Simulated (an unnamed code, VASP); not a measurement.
**Two plane-wave programs on Nb**

INCAR

```
SYSTEM = Nb
PREC = Accurate ; ENCUT = 600
EDIFF = 1E-6 ; ISMEAR = 0
SIGMA = 0.1 ; LREAL = .False.
LASPH = .True. ; NELM = 80
ALGO = Normal ; ISIF = 3
LWAVE = .False. ; LCHARG = .False.
GGA = PE ; IBRION = 2
NSW = 90 ; EDIFFG = -0.02
```

File KPOINTS:

```
Automatic mesh
0
Gamma
  14 14 14
  0 0 0
```

Contents of POSCAR:

```
Nb
1.0
   -1.6639500000      1.6639500000      1.6639500000
    1.6639500000     -1.6639500000      1.6639500000
    1.6639500000      1.6639500000     -1.6639500000
Nb
1
Direct
    0.0000000000      0.0000000000      0.0000000000
```

Input for the unnamed code:

```yaml
crystal:
  lattice:
    - [-1.66395, 1.66395, 1.66395]
    - [1.66395, -1.66395, 1.66395]
    - [1.66395, 1.66395, -1.66395]
  atoms:
    - { symbol: Nb, position: [0.0, 0.0, 0.0] }
basis:
  ecutwfc: 420
kpoints:
  mp_grid: { grid: [14, 14, 14] }
hamiltonian:
  xc: pbe
scf:
  occupations: { method: gaussian, width: 0.1 }
output:
  forces: true
  stress: true
  eigenvalues: true
relax:
  adjacent_minimum: "off"
  f_tol: 0.02
  max_steps: 70
  cell: { stress_tol: 0.1 }
```

Alike in both runs: task relaxation of cell and atoms; functional PBE; k mesh 14 × 14 × 14; occupations gaussian, width 0.1 eV; no spin polarisation.

```csv
,VASP,unnamed code
version,VASP 6.6.1,unnamed code
potentials or method,"VASP PAW PBE potentials, release 64 (Nb_sv)","scalar-relativistic, plane waves, PAW"
plane-wave cutoff (eV),600,420
valence electrons in the cell,13,13
```

The unnamed code gave:

| Quantity | Value |
| --- | --- |
| gap on the k mesh at the Fermi level, each at its own relaxed structure (eV) | none |
| relaxed volume (Å³/atom) | 18.17 |
| relaxed length of the cell vector where the two differ most in proportion (Å) | 2.869 |

**Question.** Which values does VASP return?

**Answer.** gap on the k mesh at the Fermi level, each at its own relaxed structure (eV): none; relaxed volume (Å³/atom): 18.14; relaxed length of the cell vector where the two differ most in proportion (Å): 2.867.

A gap of «none» marks a metal or a gap that the smearing closes.

Time and hardware:

- unnamed code: 2.2 s of wall time on 2 threads of an Intel Xeon Platinum 8581C (Emerald Rapids), started by `dft run input.yaml --threads 2 --pin off --max-ram 5120MiB --backend cpu --events-out ev --progress --plain --runs-dir out`.

Each time is that of a single run on a host shared with other jobs, which can slow it. The unnamed code's time covers its whole relaxation, of 4 steps. The unnamed code was a development build.
